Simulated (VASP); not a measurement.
# BaTiO3 (P4mm) in VASP: relaxation of cell and atoms with r2SCAN+U

Aim: the relaxation of cell and atoms of BaTiO3 with r2SCAN+U.

Everything below comes from runs of VASP 6.6.1. Logs are shortened: lines on timing, memory, paths and dates and some standing lists are left out, and cuts for length are marked.

## 1. The cell of the first run

It takes space group P4mm (No. 99, tetragonal). Conventional cell: a = 3.990 Å, b = 3.990 Å, c = 4.103 Å, α = 90.00°, β = 90.00°, γ = 90.00°. Ba (site symmetry 4mm) has 12 O at 2.81 to 2.92 Å and 8 Ti at 3.45 to 3.53 Å within 3.7 Å. Ti (site symmetry 4mm) has 6 O at 1.84 to 2.26 Å within 2.4 Å. O (site symmetry 2mm) has 2 Ti at 2.00 Å within 2.7 Å. O (site symmetry 4mm) has 2 Ti at 1.84 to 2.26 Å within 2.4 Å.

## 2. Relaxation of cell and atoms, r2SCAN+U

The input, POSCAR:

```
BaTiO3
1.0
    3.9903792100      0.0000000000      0.0000000000
    0.0000000000      3.9903792100      0.0000000000
    0.0000000000      0.0000000000      4.1026553900
Ba Ti O
1 1 3
Direct
    0.5000000000      0.5000000000      0.5825414600
    0.0000000000      0.0000000000      0.1000427000
    0.0000000000      0.5000000000      0.0642205400
    0.5000000000      0.0000000000      0.0642205400
    0.0000000000      0.0000000000      0.5489717500
```

The input, INCAR.step1:

```
PREC     = Accurate       # precision mode
ENCUT    = 600            # plane-wave cutoff, eV
ISMEAR   = 0              # smearing method
SIGMA    = 0.02           # smearing width, eV
LREAL    = False          # projectors in reciprocal space
LASPH    = True           # aspherical terms in the spheres
NELM     = 150            # most SCF steps
LMAXMIX  = 4              # l up to which the mixer works
LDAU     = True           # DFT+U
LDAUTYPE = 2            
LDAUL    = -1 2 -1        # shell
LDAUU    = 0 4 0          # U, eV
LDAUJ    = 0 0 0        
GGA      = PE             # functional
ALGO     = Normal         # electronic algorithm
EDIFF    = 1E-4           # SCF threshold, eV
LWAVE    = True           # write WAVECAR
LCHARG   = False          # write CHGCAR
```

The input, INCAR.step2:

```
PREC     = Accurate       # precision mode
ENCUT    = 600            # plane-wave cutoff, eV
EDIFF    = 1E-7           # SCF threshold, eV
ISMEAR   = 0              # smearing method
SIGMA    = 0.02           # smearing width, eV
LREAL    = False          # projectors in reciprocal space
LASPH    = True           # aspherical terms in the spheres
NELM     = 150            # most SCF steps
ALGO     = Normal         # electronic algorithm
ISIF     = 3              # what is computed and relaxed
LWAVE    = False          # write WAVECAR
LCHARG   = False          # write CHGCAR
LMAXMIX  = 4              # l up to which the mixer works
LDAU     = True           # DFT+U
LDAUTYPE = 2            
LDAUL    = -1 2 -1        # shell
LDAUU    = 0 4 0          # U, eV
LDAUJ    = 0 0 0        
LDAUPRINT= 1            
METAGGA  = R2SCAN         # meta-GGA
LMIXTAU  = True         
IBRION   = 2              # ionic algorithm
NSW      = 100            # ionic steps
EDIFFG   = -0.005         # ionic threshold
ISTART   = 1
```

The input, KPOINTS:

```
Automatic mesh
0
Gamma
  6 6 6
```

Potentials or basis: VASP PAW PBE potentials, release 64 (Ba_sv, Ti_sv, O).

Started as:

```sh
$ cat potpaw_PBE.64/Ba_sv/POTCAR potpaw_PBE.64/Ti_sv/POTCAR potpaw_PBE.64/O/POTCAR > POTCAR
$ cp INCAR.step1 INCAR
$ mpirun -np 1 vasp_std > vasp.out
$ cp INCAR.step2 INCAR
$ mpirun -np 1 vasp_std > vasp.out
```

OUTCAR:

```text
PREC = Accurate
   ENCUT = 600
   EDIFF = 1E-7
   ISMEAR = 0
   LREAL = False
   LASPH = True
   NELM = 150
   ISIF = 3
   METAGGA = R2SCAN
   IBRION = 2
   NSW = 100
   EDIFFG = -0.005
   ISTART = 1

 ion  position               nearest neighbor table
   1  0.500  0.500  0.583-   3 2.81   4 2.81   4 2.81   3 2.81   5 2.82   5 2.82   5 2.82   5 2.82
                             3 2.92   4 2.92   3 2.92   4 2.92   2 3.45   2 3.45   2 3.45   2 3.45
   2  0.000  0.000  0.100-   5 1.84   4 2.00   3 2.00   3 2.00   4 2.00   5 2.26   1 3.45   1 3.45
                             1 3.45   1 3.45   1 3.53   1 3.53   1 3.53   1 3.53
   3  0.000  0.500  0.064-   2 2.00   2 2.00   1 2.81   1 2.81   1 2.92   1 2.92
   4  0.500  0.000  0.064-   2 2.00   2 2.00   1 2.81   1 2.81   1 2.92   1 2.92
   5  0.000  0.000  0.549-   2 1.84   2 2.26   1 2.82   1 2.82   1 2.82   1 2.82

  LATTYP: Found a simple tetragonal cell.
 ALAT       =     3.9903792100
 C/A-ratio  =     1.0281367194

  Lattice vectors:

 A1 = (   3.9903792100,   0.0000000000,   0.0000000000)
 A2 = (   0.0000000000,   3.9903792100,   0.0000000000)
 A3 = (   0.0000000000,   0.0000000000,   4.1026553900)

Analysis of symmetry for initial positions (statically):
=====================================================================
 Subroutine PRICEL returns:
 Original cell was already a primitive cell.

 Routine SETGRP: Setting up the symmetry group for a
 simple tetragonal supercell.

 Subroutine GETGRP returns: Found  8 space group operations
 (whereof  8 operations were pure point group operations)
 out of a pool of 16 trial point group operations.

The static configuration has the point symmetry C_4v.

Analysis of symmetry for dynamics (positions and initial velocities):
=====================================================================
 Subroutine PRICEL returns:
 Original cell was already a primitive cell.

 Routine SETGRP: Setting up the symmetry group for a
 simple tetragonal supercell.

 Subroutine GETGRP returns: Found  8 space group operations
 (whereof  8 operations were pure point group operations)
 out of a pool of 16 trial point group operations.

The dynamic configuration has the point symmetry C_4v.

 Subroutine INISYM returns: Found  8 space group operations
 (whereof  8 operations are pure point group operations),
 and found     1 'primitive' translations

----------------------------------------------------------------------------------------

                                     Primitive cell

  volume of cell :      65.3271

  direct lattice vectors                    reciprocal lattice vectors
     3.990379210  0.000000000  0.000000000     0.250602749  0.000000000  0.000000000
     0.000000000  3.990379210  0.000000000     0.000000000  0.250602749  0.000000000
     0.000000000  0.000000000  4.102655390     0.000000000  0.000000000  0.243744576

  length of vectors
     3.990379210  3.990379210  4.102655390     0.250602749  0.250602749  0.243744576

  position of ions in fractional coordinates (direct lattice)
     0.500000000  0.500000000  0.582541460
     0.000000000  0.000000000  0.100042700
     0.000000000  0.500000000  0.064220540
     0.500000000  0.000000000  0.064220540
     0.000000000  0.000000000  0.548971750

  ion indices of the primitive-cell ions
   primitive index   ion index
                 1           1
                 2           2
                 3           3
                 4           4
                 5           5

----------------------------------------------------------------------------------------

 KPOINTS: Automatic mesh

Automatic generation of k-mesh.
 Grid dimensions read from file:
 generate k-points for:    6    6    6

 Generating k-lattice:

  Cartesian coordinates                     Fractional coordinates (reciprocal lattice)
     0.041767125  0.000000000  0.000000000     0.166666667  0.000000000  0.000000000
     0.000000000  0.041767125  0.000000000     0.000000000  0.166666667  0.000000000
[... 63 lines left out ...]
   NFREE  =      1    steps in history (QN), initial steepest desc. (CG)
   ISIF   =      3    stress and relaxation
   ISYM   =      2    0-nonsym 1-usesym 2-fastsym
   POTIM  = 0.5000    time-step for ionic-motion
   TEBEG  =    0.0;   TEEND  =   0.0 temperature during run
   PSTRESS=    0.0 pullay stress
   NELECT =      40.0000    total number of electrons
   NUPDOWN=      -1.0000    fix difference up-down
   EMIN   =  10.00;   EMAX   =-10.00  energy-range for DOS
   EFERMI =   0.00;   METHOD = LEGACY
   ISMEAR =     0;   SIGMA  =   0.02  broadening in eV -4-tet -1-fermi 0-gaus
   EFERMI_NEDOS =   21; number of points for ismear=-14 and -15
   IALGO  =     38    algorithm
   IMIX   =      4    mixing-type and parameters
     AMIX     =   0.40;   BMIX     =  1.00
     AMIX_MAG =   1.60;   BMIX_MAG =  1.00
  volume/ion in A,a.u.               =      13.07        88.17
  Fermi-wavevector in a.u.,A,eV,Ry     =   1.390157  2.627015 26.293737  1.932535
  Thomas-Fermi vector in A             =   2.514119
   LORBIT       =      0    0 simple, 1 ext, 2 COOP (PROOUT), +10 PAW based schemes
 LDA+U is selected, type is set to LDAUTYPE =  2
   angular momentum for each species LDAUL =    -1    2   -1
   U (eV)           for each species LDAUU =   0.0  4.0  0.0
   J (eV)           for each species LDAUJ =   0.0  0.0  0.0
   METAGGA = R2SCAN    functional components
   LHFCALC =     F    Hartree Fock is set to
   AEXX    =    0.0000 exact exchange contribution
   IVDW    =     0    specifies the selected vdW correction
   LEPSILON=     F    determine dielectric tensor
   LRPA    =     F    only Hartree local field effects (RPA)
 conjugate gradient relaxation of ions
 non-spin polarized calculation
 Gauss-broadening in eV      SIGMA  =   0.02
  energy-cutoff  :      600.00
  volume of cell :       65.33
 maximum number of plane-waves:      2224
 NGX is ok and might be reduce to    32

--------------------------------------- Ionic step        1  -------------------------------------------

 number of electron      39.9999993 magnetization

 Free energy of the ion-electron system (eV)
  ---------------------------------------------------
  ext. energy  EPLUGINS =         0.00000000
  ---------------------------------------------------
  free energy    TOTEN  =       -71.62388141 eV

  energy without entropy =      -71.62388141  energy(sigma->0) =      -71.62388141

------------------------ aborting loop because EDIFF is reached ----------------------------------------

  FORCE on cell =-STRESS in cart. coord.  units (eV):
  Direction    XX          YY          ZZ          XY          YZ          ZX
  --------------------------------------------------------------------------------------
  -------------------------------------------------------------------------------------
  Total        1.2419581      1.2419581      1.5569796      0.0000000      0.0000000      0.0000000
  in kB       30.4595971     30.4595971     38.1856441      0.0000000      0.0000000      0.0000000
  external PRESSURE =      33.0349461 kB  Pullay stress =       0.0000000 kB
[... 98 lines left out ...]
  FREE ENERGIE OF THE ION-ELECTRON SYSTEM (eV)
  ---------------------------------------------------
  free  energy   TOTEN  =       -71.6529483996 eV

  energy  without entropy=      -71.6529483996  energy(sigma->0) =      -71.65294840

[... ionic steps 4 to 23 ...]

--------------------------------------- Ionic step       24  -------------------------------------------

 number of electron      40.0000005 magnetization

------------------------ aborting loop because EDIFF is reached ----------------------------------------
[... 67 lines left out ...]
  FREE ENERGIE OF THE ION-ELECTRON SYSTEM (eV)
  ---------------------------------------------------
  free  energy   TOTEN  =       -71.6870619264 eV

  energy  without entropy=      -71.6870619264  energy(sigma->0) =      -71.68706193

atom =   2  type =  2  l = 2

 onsite density matrix

spin component  1

  0.0940 -0.0000  0.0000 -0.0000 -0.0000
 -0.0000  0.0940 -0.0000  0.0000  0.0000
  0.0000 -0.0000  0.2298 -0.0000 -0.0000
 -0.0000  0.0000 -0.0000  0.0940 -0.0000
 -0.0000  0.0000 -0.0000 -0.0000  0.2299

spin component  2

  0.0940 -0.0000  0.0000 -0.0000 -0.0000
 -0.0000  0.0940 -0.0000  0.0000  0.0000
  0.0000 -0.0000  0.2298 -0.0000 -0.0000
 -0.0000  0.0000 -0.0000  0.0940 -0.0000
 -0.0000  0.0000 -0.0000 -0.0000  0.2299

 occupancies and eigenvectors

  o =  0.0940  v =  0.0000 -0.8277  0.0000  0.5612 -0.0000  0.0000  0.0000  0.0000  0.0000  0.0000      0.0000  0.0000  0.0000  0.0000  0.0000  0.0000  0.0000  0.0000  0.0000  0.0000
  o =  0.0940  v =  0.0000  0.0000  0.0000  0.0000  0.0000  0.0000 -0.8277  0.0000  0.5612 -0.0000      0.0000  0.0000  0.0000  0.0000  0.0000  0.0000  0.0000  0.0000  0.0000  0.0000
  o =  0.0940  v =  0.0000  0.0000  0.0000  0.0000  0.0000  0.0000 -0.5612  0.0000 -0.8277 -0.0000      0.0000  0.0000  0.0000  0.0000  0.0000  0.0000  0.0000  0.0000  0.0000  0.0000
  o =  0.0940  v =  0.0000 -0.5612  0.0000 -0.8277 -0.0000  0.0000  0.0000  0.0000  0.0000  0.0000      0.0000  0.0000  0.0000  0.0000  0.0000  0.0000  0.0000  0.0000  0.0000  0.0000
  o =  0.0940  v =  0.0000  0.0000  0.0000  0.0000  0.0000  1.0000  0.0000  0.0000  0.0000  0.0000      0.0000  0.0000  0.0000  0.0000  0.0000  0.0000  0.0000  0.0000  0.0000  0.0000
  o =  0.0940  v =  1.0000  0.0000  0.0000  0.0000  0.0000  0.0000  0.0000  0.0000  0.0000  0.0000      0.0000  0.0000  0.0000  0.0000  0.0000  0.0000  0.0000  0.0000  0.0000  0.0000
  o =  0.2298  v =  0.0000 -0.0000 -1.0000  0.0000  0.0000  0.0000  0.0000  0.0000  0.0000  0.0000      0.0000  0.0000  0.0000  0.0000  0.0000  0.0000  0.0000  0.0000  0.0000  0.0000
  o =  0.2298  v =  0.0000  0.0000  0.0000  0.0000  0.0000  0.0000 -0.0000 -1.0000  0.0000  0.0000      0.0000  0.0000  0.0000  0.0000  0.0000  0.0000  0.0000  0.0000  0.0000  0.0000
  o =  0.2299  v =  0.0000  0.0000  0.0000  0.0000  0.0000  0.0000 -0.0000 -0.0000 -0.0000 -1.0000      0.0000  0.0000  0.0000  0.0000  0.0000  0.0000  0.0000  0.0000  0.0000  0.0000
  o =  0.2299  v =  0.0000 -0.0000 -0.0000 -0.0000 -1.0000  0.0000  0.0000  0.0000  0.0000  0.0000      0.0000  0.0000  0.0000  0.0000  0.0000  0.0000  0.0000  0.0000  0.0000  0.0000

--------------------------------------- Ionic step       26  -------------------------------------------

 number of electron      40.0000005 magnetization

 Free energy of the ion-electron system (eV)
  ---------------------------------------------------
  ext. energy  EPLUGINS =         0.00000000
  ---------------------------------------------------
  free energy    TOTEN  =       -71.68706556 eV

  energy without entropy =      -71.68706556  energy(sigma->0) =      -71.68706556

 E-fermi :   3.6280     XC(G=0): -11.8048

 val. band max:        3.5042535852   @ k =   0.5000   0.5000   0.5000
 cond. band min:       6.1122492730   @ k =   0.0000   0.0000   0.0000
 fundamental gap:      2.6079956878
 Fermi energy:         3.6280404892

 k-point     1 :       0.0000    0.0000    0.0000
  band No.  band energies     occupation
      1     -56.5607      2.00000
      2     -31.6543      2.00000
      3     -31.6543      2.00000
      4     -31.6537      2.00000
      5     -22.0217      2.00000
      6     -14.3650      2.00000
[... 637 lines left out ...]
     23       8.0148      0.00000
     24       8.3625      0.00000

 [... further k-points ...]
[... 5 lines left out ...]
  --------------------------------------------------------------------------------------
  -------------------------------------------------------------------------------------
  Total       -0.0006119     -0.0006119     -0.0038409      0.0000000      0.0000000      0.0000000
  in kB       -0.0149701     -0.0149701     -0.0939655      0.0000000      0.0000000      0.0000000
  external PRESSURE =      -0.0413019 kB  Pullay stress =       0.0000000 kB
[... 20 lines left out ...]
  FREE ENERGIE OF THE ION-ELECTRON SYSTEM (eV)
  ---------------------------------------------------
  free  energy   TOTEN  =       -71.6870655607 eV

  energy  without entropy=      -71.6870655607  energy(sigma->0) =      -71.68706556

 reached required accuracy - stopping structural energy minimisation
```

It took 88 min on 1 thread of Oxide Virtual Turin-like, shared host; peak memory 0.23 GiB.

What came out:

```yaml
Free_energy: -71.6871 eV
Relaxed_volume: 13.10 Å³/atom
Relaxed_cell: a = 4.031 Å, b = 4.031 Å, c = 4.031 Å, α = 90.00°, β = 90.00°, γ = 90.00°
Space_group_after_relaxing_to_0.1_Å: Pm-3m (No. 221)
Energy_gained_by_relaxing: 12.6 meV/atom
Ionic_steps: 26
Pressure_after_relaxing: 0.0 GPa
Band_gap_on_the_k_mesh: 2.61 eV (least direct gap 2.82 eV)
```

Forces in eV/Å, atoms in the order of the input:
```
Ba   0.000  0.000  0.002
Ti   0.000  0.000  0.001
O    0.000  0.000 -0.001
O    0.000  0.000 -0.001
O    0.000  0.000 -0.001
```

The path:
| step | energy change (eV) | largest force (eV/Å) | pressure (GPa) | volume (Å³) |
| --- | --- | --- | --- | --- |
| 1 | 0.0000 | 0.8632 | 3.30 | 65.33 |
| 2 | -0.0050 | 0.1902 | -4.80 | 67.91 |
| 3 | -0.0291 | 0.2614 | -1.08 | 66.61 |
| 4 | -0.0398 | 0.1842 | -0.36 | 66.12 |
| 5 | -0.0500 | 0.2086 | 2.15 | 64.84 |
| 6 | -0.0537 | 0.2110 | 1.80 | 64.91 |
| 7 | -0.0567 | 0.2115 | 1.05 | 65.12 |
| 8 | -0.0572 | 0.2124 | 1.22 | 65.06 |
| 9 | -0.0596 | 0.1832 | 0.51 | 65.32 |
| 10 | -0.0606 | 0.1425 | -0.50 | 65.70 |
| 11 | -0.0607 | 0.1482 | -0.36 | 65.64 |
| 12 | -0.0613 | 0.1226 | -0.25 | 65.60 |
| 13 | -0.0623 | 0.0517 | 0.06 | 65.49 |
| 14 | -0.0624 | 0.0432 | 0.15 | 65.45 |
| 15 | -0.0626 | 0.0381 | -0.01 | 65.51 |
| 16 | -0.0627 | 0.0420 | -0.21 | 65.58 |
| 17 | -0.0628 | 0.0424 | -0.10 | 65.54 |
| 18 | -0.0629 | 0.0422 | 0.04 | 65.48 |
| 19 | -0.0629 | 0.0422 | 0.09 | 65.46 |
| 20 | -0.0631 | 0.0302 | 0.04 | 65.48 |
| 21 | -0.0632 | 0.0115 | -0.05 | 65.51 |
| 22 | -0.0632 | 0.0105 | -0.07 | 65.51 |
| 23 | -0.0632 | 0.0044 | 0.06 | 65.46 |
| 24 | -0.0632 | 0.0057 | 0.04 | 65.47 |
| 25 | -0.0632 | 0.0060 | 0.03 | 65.48 |
| 26 | -0.0632 | 0.0022 | 0.00 | 65.49 |

Final structure:
```cif
data_structure
_symmetry_space_group_name_H-M 'P 1'
_symmetry_Int_Tables_number 1
_cell_length_a 4.0308
_cell_length_b 4.0308
_cell_length_c 4.0309
_cell_angle_alpha 90.000
_cell_angle_beta 90.000
_cell_angle_gamma 90.000
_cell_volume 65.49
loop_
_atom_site_label
_atom_site_type_symbol
_atom_site_fract_x
_atom_site_fract_y
_atom_site_fract_z
_atom_site_occupancy
Ba1 Ba 0.50000 0.50000 0.57189 1
Ti1 Ti 0.00000 0.00000 0.07225 1
O1 O 0.00000 0.50000 0.07193 1
O2 O 0.50000 0.00000 0.07193 1
O3 O 0.00000 0.00000 0.57200 1
```

Eigenvalues of the final occupation matrices:
| site | spin | trace | eigenvalues |
| --- | --- | --- | --- |
| site 2 d | 1 | 0.74 | 0.09 0.09 0.09 0.23 0.23 |
| site 2 d | 2 | 0.74 | 0.09 0.09 0.09 0.23 0.23 |

Caveat: the PAW data sets were made with another functional, which shifts forces and pressure a little; spin-orbit coupling is left out, which moves the levels of the heavy elements. A k mesh can miss the band edges.
